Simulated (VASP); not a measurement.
A run of VASP 6.6.1 is set up as follows.

File INCAR:

```
PREC = Accurate ; ENCUT = 520
EDIFF = 1E-6 ; ISMEAR = 0
SIGMA = 0.05 ; LREAL = False
LASPH = True ; NELM = 80
ALGO = Normal ; ISIF = 2
LWAVE = False ; LCHARG = False
LDIPOL = True ; IDIPOL = 3
DIPOL = 0.5 0.5 0.500 ; GGA = PE
IBRION = 2 ; NSW = 80
EDIFFG = -0.02 ; KPAR = 4
```

KPOINTS

```
regular mesh
0
Gamma
  9 9 1
```

File POSCAR:

```
MoS2
1.0
    3.1850687705      0.0000000000      0.0000000000
   -1.5925343852      2.7583504681      0.0000000000
    0.0000000000      0.0000000000     40.3370642994
S Mo
8 4
Direct
    0.6666666667      0.3333333333      0.1859332138
    0.6666666667      0.3333333333      0.2634070918
    0.3333333333      0.6666666667      0.3694864453
    0.3333333333      0.6666666667      0.4469603233
    0.6666666667      0.3333333333      0.5530396767
    0.6666666667      0.3333333333      0.6305135547
    0.3333333333      0.6666666667      0.7365929082
    0.3333333333      0.6666666667      0.8140667862
    0.3333333333      0.6666666667      0.2246701528
    0.6666666667      0.3333333333      0.4082233843
    0.3333333333      0.6666666667      0.5917766157
    0.6666666667      0.3333333333      0.7753298472
```

Potentials or basis: VASP PAW PBE potentials, release 64 (S, Mo_sv).

Command:

```console
$ cat potpaw_PBE.64/S/POTCAR potpaw_PBE.64/Mo_sv/POTCAR > POTCAR
$ mpirun -np 4 vasp_std > vasp.out
```

Question: Predict the band gap on the k mesh.

Answer: 1.49 eV (least direct gap 1.67 eV).

Final structure:
```
CELL_PARAMETERS angstrom
3.18507 0.00000 0.00000
-1.59253 2.75835 0.00000
0.00000 0.00000 40.33706
ATOMIC_POSITIONS crystal
S 0.66667 0.33333 0.18593
S 0.66667 0.33333 0.26341
S 0.33333 0.66667 0.36949
S 0.33333 0.66667 0.44696
S 0.66667 0.33333 0.55304
S 0.66667 0.33333 0.63051
S 0.33333 0.66667 0.73659
S 0.33333 0.66667 0.81407
Mo 0.33333 0.66667 0.22467
Mo 0.66667 0.33333 0.40822
Mo 0.33333 0.66667 0.59178
Mo 0.66667 0.33333 0.77533
```

Caveat: the relaxation stopped at its first step, so nothing moved.

Cost: the PBE relaxation behind this (12 atoms in its input) needed 97 s (wall time) on 4 MPI ranks of Intel Xeon 6975P-C (Granite Rapids). The host was shared with other jobs, which can slow a run.
